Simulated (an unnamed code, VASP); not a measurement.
## Co: VASP beside the unnamed code

The input INCAR:

```
PREC     = Accurate       # precision mode
ENCUT    = 520            # plane-wave cutoff, eV
EDIFF    = 1E-6           # SCF threshold, eV
ISMEAR   = 0              # smearing method
SIGMA    = 0.05           # smearing width, eV
LREAL    = F              # projectors in reciprocal space
LASPH    = T              # aspherical terms in the spheres
NELM     = 150            # most SCF steps
ALGO     = Fast           # electronic algorithm
ISIF     = 2              # what is computed and relaxed
LWAVE    = F              # write WAVECAR
LCHARG   = F              # write CHGCAR
ISPIN    = 2              # spin polarisation
MAGMOM   = 1.5 1.5 1.5 1.5 # initial moments
LORBIT   = 11             # projections on sites
LMAXMIX  = 4              # l up to which the mixer works
GGA      = PE             # functional
NBANDS   = 30             # bands
```

The input KPOINTS:

```
Automatic mesh
0
Gamma
  14 8 8
```

Contents of POSCAR:

```
Co
1.0
   -2.4937131618      0.0000000000      0.0000000000
    0.0000000000      0.0000000000     -4.0300901758
    0.0000000000     -4.3192378958      0.0000000000
Co
4
Direct
    0.0000000000     -0.2500000000     -0.3333333333
   -0.5000000000     -0.7500000000     -0.1666666667
    0.5000000000     -0.2500000000      0.1666666667
    0.0000000000     -0.7500000000      0.3333333333
```

Input for the unnamed code:

```yaml
crystal:
  lattice:
    - [-2.4937131618, 0.0, 0.0]
    - [0.0, 0.0, -4.0300901758]
    - [0.0, -4.3192378958, 0.0]
  atoms:
    - { symbol: Co, position: [0.0, -0.25, -0.3333333333], spin: 1.5 }
    - { symbol: Co, position: [-0.5, -0.75, -0.1666666667], spin: 1.5 }
    - { symbol: Co, position: [0.5, -0.25, 0.1666666667], spin: 1.5 }
    - { symbol: Co, position: [0.0, -0.75, 0.3333333333], spin: 1.5 }
basis:
  ecutwfc: 420
  ecutrho_ratio: 4
kpoints:
  mp_grid: { grid: [14, 8, 8] }
hamiltonian:
  xc: pbe
scf:
  occupations: { method: gaussian, width: 0.05 }
  lower_state_search: "off"
output:
  forces: true
  stress: true
  eigenvalues: true
  populations: true
magnetization:
  spin_polarized: true
```

Alike in both runs: task single point; functional PBE; k mesh 14 × 8 × 8; occupations gaussian, width 0.05 eV; collinear spin.

```csv
,VASP,unnamed code
version,VASP 6.6.1,unnamed code
potentials or method,"VASP PAW PBE potentials, release 64 (Co)","scalar-relativistic, plane waves, PAW"
plane-wave cutoff (eV),520,420
valence electrons in the cell,36,68
```

VASP gave:

```
gap on the k mesh at the Fermi level (eV)                     : none
pressure (GPa)                                                : -0.8
traceless stress, the component that is largest in VASP (GPa) : 0.24
rms of the force components (eV/Å)                            : 0.004
net moment per atom (μB)                                      : 1.59
size of the moment on the site where the two differ most (μB) : 1.61
```

**Question.** What did the unnamed code give for the same quantities?

**Answer.** gap on the k mesh at the Fermi level (eV): none; pressure (GPa): -0.1; traceless stress, the component that is largest in VASP (GPa): 0.13; rms of the force components (eV/Å): 0.001; net moment per atom (μB): 1.60; size of the moment on the site where the two differ most (μB): 1.68.

Site moments also hang on the region over which each program counts them. Atom by atom the forces differ by 0.003 eV/Å (rms over components). A gap of «none» marks a metal or a gap that the smearing closes. With one functional, cell and mesh, what is left measures potentials, basis and numerics. VASP's potentials hold 36 valence electrons a cell and the unnamed code's 68, so a difference there can come from the potentials and not from the codes.

Run times:

|  | VASP | unnamed code |
| --- | --- | --- |
| wall time | not given | 37 s |
| run on | 1 core | 2 threads |
| processor | Intel Xeon 8259CL | AMD EPYC 7R43 (Zen 3) |
| launch command | `mpirun -np 1 vasp_std > vasp.out` | `dft run input.yaml --threads 2 --pin off --max-ram 5120MiB --backend cpu --events-out ev --progress --plain --runs-dir out` |

Each run was timed once on a shared host, so it is rough. A time includes anything else that the run computed. The unnamed code was a development build. These times show the scale of the cost.
